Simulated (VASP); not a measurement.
# Li (Im-3m) in VASP: relaxation of cell and atoms with PBE

Aim: the relaxation of cell and atoms of Li with PBE.

Program: VASP 6.6.1. These are calculated values, not measurements. Logs are shortened: lines on timing, memory, paths and dates and some standing lists are left out, and cuts for length are marked.

## (1) The cell of the first run

It takes space group Im-3m (No. 229, cubic). Conventional cell: a = 3.431 Å, b = 3.431 Å, c = 3.431 Å, α = 90.00°, β = 90.00°, γ = 90.00°. Li (site symmetry m-3m) has 14 Li at 2.97 to 3.43 Å within 3.9 Å.

## (2) Relaxation of cell and atoms, PBE

File INCAR:

```
ALGO     = Normal         # electronic algorithm
EDIFF    = 1E-7           # SCF threshold, eV
EDIFFG   = -0.005         # ionic threshold
ENCUT    = 750            # plane-wave cutoff, eV
GGA      = PE             # functional
GGA_COMPAT= False        
IBRION   = 2              # ionic algorithm
ISIF     = 3              # what is computed and relaxed
ISMEAR   = -1             # smearing method
LASPH    = True           # aspherical terms in the spheres
LCHARG   = False          # write CHGCAR
LREAL    = False          # projectors in reciprocal space
LWAVE    = False          # write WAVECAR
NELM     = 120            # most SCF steps
NELMIN   = 4            
NSW      = 60             # ionic steps
PREC     = Accurate       # precision mode
SIGMA    = 0.08           # smearing width, eV
```

File KPOINTS:

```
k-points
0
Gamma
  18 18 18
```

File POSCAR:

```
Li
1.0
   -1.7154021332      1.7154021332      1.7154021332
    1.7154021332     -1.7154021332      1.7154021332
    1.7154021332      1.7154021332     -1.7154021332
Li
1
Direct
    0.0000000000      0.0000000000      0.0000000000
```

Potentials or basis: VASP PAW PBE potentials, release 64 (Li_sv).

On the command line:

```console
$ cat potpaw_PBE.64/Li_sv/POTCAR > POTCAR
$ mpirun -np 1 vasp_std > vasp.out
```

OUTCAR:

```text
EDIFF = 1E-7
   EDIFFG = -0.005
   ENCUT = 750
   GGA = PE
   IBRION = 2
   ISIF = 3
   ISMEAR = -1
   LASPH = True
   LREAL = False
   NELM = 120
   NELMIN = 4
   NSW = 60
   PREC = Accurate

 ion  position               nearest neighbor table
   1  0.000  0.000  0.000-

  LATTYP: Found a body centered cubic cell.
 ALAT       =     3.4308042664

  Lattice vectors:

 A1 = (  -1.7154021332,   1.7154021332,   1.7154021332)
 A2 = (   1.7154021332,  -1.7154021332,   1.7154021332)
 A3 = (   1.7154021332,   1.7154021332,  -1.7154021332)

Analysis of symmetry for initial positions (statically):
=====================================================================
 Subroutine PRICEL returns:
 Original cell was already a primitive cell.

 Routine SETGRP: Setting up the symmetry group for a
 body centered cubic supercell.

 Subroutine GETGRP returns: Found 48 space group operations
 (whereof 48 operations were pure point group operations)
 out of a pool of 48 trial point group operations.

The static configuration has the point symmetry O_h .

Analysis of symmetry for dynamics (positions and initial velocities):
=====================================================================
 Subroutine PRICEL returns:
 Original cell was already a primitive cell.

 Routine SETGRP: Setting up the symmetry group for a
 body centered cubic supercell.

 Subroutine GETGRP returns: Found 48 space group operations
 (whereof 48 operations were pure point group operations)
 out of a pool of 48 trial point group operations.

The dynamic configuration has the point symmetry O_h .

 Subroutine INISYM returns: Found 48 space group operations
 (whereof 48 operations are pure point group operations),
 and found     1 'primitive' translations

----------------------------------------------------------------------------------------

                                     Primitive cell

  volume of cell :      20.1910

  direct lattice vectors                    reciprocal lattice vectors
    -1.715402133  1.715402133  1.715402133     0.000000000  0.291476844  0.291476844
     1.715402133 -1.715402133  1.715402133     0.291476844  0.000000000  0.291476844
     1.715402133  1.715402133 -1.715402133     0.291476844  0.291476844  0.000000000

  length of vectors
     2.971163650  2.971163650  2.971163650     0.412210506  0.412210506  0.412210506

[... 88 lines left out ...]
   PSTRESS=    0.0 pullay stress
   NELECT =       3.0000    total number of electrons
   NUPDOWN=      -1.0000    fix difference up-down
   EMIN   =  10.00;   EMAX   =-10.00  energy-range for DOS
   EFERMI =   0.00;   METHOD = LEGACY
   ISMEAR =    -1;   SIGMA  =   0.08  broadening in eV -4-tet -1-fermi 0-gaus
   EFERMI_NEDOS =   21; number of points for ismear=-14 and -15
   IALGO  =     38    algorithm
   IMIX   =      4    mixing-type and parameters
     AMIX     =   0.40;   BMIX     =  1.00
     AMIX_MAG =   1.60;   BMIX_MAG =  1.00
  volume/ion in A,a.u.               =      20.19       136.26
  Fermi-wavevector in a.u.,A,eV,Ry     =   0.867087  1.638557 10.229401  0.751840
  Thomas-Fermi vector in A             =   1.985570
   LORBIT       =      0    0 simple, 1 ext, 2 COOP (PROOUT), +10 PAW based schemes
   GGA     = PE    functional components
   LHFCALC =     F    Hartree Fock is set to
   AEXX    =    0.0000 exact exchange contribution
   IVDW    =     0    specifies the selected vdW correction
   LEPSILON=     F    determine dielectric tensor
   LRPA    =     F    only Hartree local field effects (RPA)
 conjugate gradient relaxation of ions
 non-spin polarized calculation
  energy-cutoff  :      750.00
  volume of cell :       20.19
 maximum number of plane-waves:       962
   NGX = 13   NGY = 13   NGZ = 13

--------------------------------------- Ionic step        1  -------------------------------------------

 number of electron       3.0000004 magnetization

 Free energy of the ion-electron system (eV)
  ---------------------------------------------------
  ext. energy  EPLUGINS =         0.00000000
  ---------------------------------------------------
  free energy    TOTEN  =        -1.91019985 eV

  energy without entropy =       -1.90037022  energy(sigma->0) =       -1.90528504

------------------------ aborting loop because EDIFF is reached ----------------------------------------

  FORCE on cell =-STRESS in cart. coord.  units (eV):
  Direction    XX          YY          ZZ          XY          YZ          ZX
  --------------------------------------------------------------------------------------
  -------------------------------------------------------------------------------------
  Total       -0.0096956     -0.0096956     -0.0096956      0.0000000     -0.0000000     -0.0000000
  in kB       -0.7693539     -0.7693539     -0.7693539      0.0000000     -0.0000000     -0.0000000
  external PRESSURE =      -0.7693539 kB  Pullay stress =       0.0000000 kB
[... 57 lines left out ...]
--------------------------------------- Ionic step        3  -------------------------------------------

 number of electron       3.0000003 magnetization

 Free energy of the ion-electron system (eV)
  ---------------------------------------------------
  ext. energy  EPLUGINS =         0.00000000
  ---------------------------------------------------
  free energy    TOTEN  =        -1.91022402 eV

  energy without entropy =       -1.90040843  energy(sigma->0) =       -1.90531622

 E-fermi :   0.6533     XC(G=0):  -7.0660

 val. band max:        0.6248524327   @ k =   0.2778   0.2222   0.0000
 cond. band min:       0.6778065724   @ k =   0.3333   0.1667   0.0000
 fundamental gap:      0.0529541397
 Fermi energy:         0.6532714880

 k-point     1 :       0.0000    0.0000    0.0000
  band No.  band energies     occupation
      1     -45.8573      2.00000
      2      -2.9342      2.00000
      3      15.3490      0.00000
      4      15.3490      0.00000
      5      15.3490      0.00000
[... 177 lines left out ...]
 k-point    24 :       0.3889    0.1111    0.0000
  band No.  band energies     occupation
      1     -45.8372      2.00000
      2       0.7667      0.39016
      3       4.4575      0.00000
      4       9.9080      0.00000
      5      11.6760      0.00000

 [... further k-points ...]

------------------------ aborting loop because EDIFF is reached ----------------------------------------

  FORCE on cell =-STRESS in cart. coord.  units (eV):
  Direction    XX          YY          ZZ          XY          YZ          ZX
  --------------------------------------------------------------------------------------
  -------------------------------------------------------------------------------------
  Total       -0.0002184     -0.0002184     -0.0002184      0.0000000     -0.0000000      0.0000000
  in kB       -0.0174166     -0.0174166     -0.0174166      0.0000000     -0.0000000      0.0000000
  external PRESSURE =      -0.0174166 kB  Pullay stress =       0.0000000 kB
[... 16 lines left out ...]
  FREE ENERGIE OF THE ION-ELECTRON SYSTEM (eV)
  ---------------------------------------------------
  free  energy   TOTEN  =        -1.9102240195 eV

  energy  without entropy=       -1.9004084299  energy(sigma->0) =       -1.90531622

 reached required accuracy - stopping structural energy minimisation
```

OSZICAR:

```text
N       E                     dE             d eps       ncg     rms          rms(c)
DAV:   1     0.114711176284E+01    0.11471E+01   -0.86780E+02  1950   0.521E+02
DAV:   2    -0.167802035081E+01   -0.28251E+01   -0.26901E+01  2620   0.654E+01
DAV:   3    -0.190599269351E+01   -0.22797E+00   -0.22315E+00  2540   0.130E+01
DAV:   4    -0.191171769604E+01   -0.57250E-02   -0.57174E-02  2510   0.214E+00
[... 18 lines left out ...]
DAV:   2    -0.191024292792E+01   -0.93862E-05   -0.27930E-04  2340   0.186E-01    0.459E-02
DAV:   3    -0.191023804013E+01    0.48878E-05   -0.91672E-05  3670   0.650E-02    0.459E-02
DAV:   4    -0.191022359965E+01    0.14440E-04   -0.22122E-05  3615   0.368E-02    0.123E-03
DAV:   5    -0.191022394482E+01   -0.34517E-06   -0.41807E-07  1830   0.814E-03    0.761E-04
DAV:   6    -0.191022401954E+01   -0.74725E-07   -0.32731E-08  1040   0.199E-03
   3 F= -.19102240E+01 E0= -.19053162E+01  d E =-.241672E-04
```

Wall time 38 s (1 thread of Intel Xeon (Emerald Rapids), shared host); peak memory 0.16 GiB.

Results:

```
Free energy                           : -1.9102 eV
Relaxed volume                        : 20.09 Å³/atom
Relaxed cell                          : a = 2.966 Å, b = 2.966 Å, c = 2.966 Å, α = 109.47°, β = 109.47°, γ = 109.47°
Space group after relaxing (to 0.1 Å) : Im-3m (No. 229)
Energy gained by relaxing             : 0.0 meV/atom
Ionic steps                           : 3
Pressure after relaxing               : 0.0 GPa
Band gap on the k mesh                : zero (an odd number of electrons rules out a gap without spin polarisation)
```

Final structure:
```cif
data_structure
_symmetry_space_group_name_H-M 'P 1'
_symmetry_Int_Tables_number 1
_cell_length_a 2.9662
_cell_length_b 2.9662
_cell_length_c 2.9662
_cell_angle_alpha 109.471
_cell_angle_beta 109.471
_cell_angle_gamma 109.471
_cell_volume 20.09
loop_
_atom_site_label
_atom_site_type_symbol
_atom_site_fract_x
_atom_site_fract_y
_atom_site_fract_z
_atom_site_occupancy
Li1 Li 0.00000 0.00000 0.00000 1
```

Levels at points of the mesh, in eV from the Fermi level:
```csv
k point,band 1,band 2,band 3,band 4
"(0.00, 0.00, 0.00)",-46.51,-3.59,14.70,14.70
"(0.50, 0.00, 0.00)",-46.49,0.24,3.27,10.42
"(0.50, 0.50, 0.50)",-46.48,5.55,5.55,5.55
```

The gap in the log of VASP goes by the Fermi energy; the results here count the filled bands.